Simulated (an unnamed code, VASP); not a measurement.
# Sc: VASP beside the unnamed code

The input INCAR:

```
PREC = Accurate ; ENCUT = 500
EDIFF = 1E-6 ; ISMEAR = 0
SIGMA = 0.6 ; LREAL = F
LASPH = T ; NELM = 120
ALGO = Normal ; ISIF = 2
LWAVE = F ; LCHARG = F
NBANDS = 18 ; GGA_COMPAT = F
```

The input KPOINTS:

```
regular mesh
0
Gamma
  11 11 6
```

Contents of POSCAR:

```
Sc
1.0
    3.2269060027      0.0000000000      0.0000000000
   -1.6134530014      2.7945825740      0.0000000000
    0.0000000000      0.0000000000      5.0094253455
Sc
2
Direct
    0.3333333333      0.6666666667      0.2500000000
    0.6666666667      0.3333333333      0.7500000000
```

Input for the unnamed code:

```yaml
crystal:
  lattice:
    - [3.2269060027, 0.0, 0.0]
    - [-1.6134530014, 2.794582574, 0.0]
    - [0.0, 0.0, 5.0094253455]
  atoms:
    - { symbol: Sc, position: [0.3333333333, 0.6666666667, 0.25] }
    - { symbol: Sc, position: [0.6666666667, 0.3333333333, 0.75] }
hamiltonian:
  xc: lda
  pseudopotentials:
    kind: paw
    paw:
      Sc: "pseudopotentials/Sc.paw"
basis:
  ecutwfc: 420
  fft_grid_basis: typed
kpoints:
  mp_grid: { grid: [11, 11, 6], shift: [0, 0, 0] }
magnetization:
  spin_polarized: false
scf:
  occupations: { method: gaussian, width: 0.6 }
  lower_state_search: "off"
output:
  stress: true
```

Alike in both runs: task single point; functional LDA; k mesh 11 × 11 × 6; occupations gaussian, width 0.6 eV; no spin polarisation.

|  | VASP | unnamed code |
| --- | --- | --- |
| version | VASP 6.6.1 | unnamed code |
| potentials or method | VASP PAW LDA potentials, release 64 (Sc_sv), cutoff 500 eV | plane waves (420 eV) with PAW, scalar-relativistic |
| valence electrons in the cell | 22 | 22 |

```csv
,VASP,unnamed code,unnamed code less VASP
pressure (GPa),0.7,0.7,-0.08
"traceless stress, the component that is largest in VASP (GPa)",0.70,0.70,-0.004
```

LDA's correlation is that of Perdew and Zunger in VASP and of Perdew and Wang (1992) in the unnamed code.

Time and hardware:

|  | VASP | unnamed code |
| --- | --- | --- |
| wall time | not given | 1.1 s |
| run on | 1 core | 2 threads |
| processor | Intel Xeon 6975P-C (Granite Rapids) | Arm Neoverse V2 |
| launch command | `mpirun -np 1 vasp_std > vasp.out` | `dft run input.yaml --threads 2 --pin off --max-ram 5120MiB --backend cpu --events-out ev --progress --plain --runs-dir out` |

Each run was timed once on a host shared with other jobs, which can slow it. A run may also have computed things that aren't shown. The unnamed code was a development build. These times show the scale of the cost.
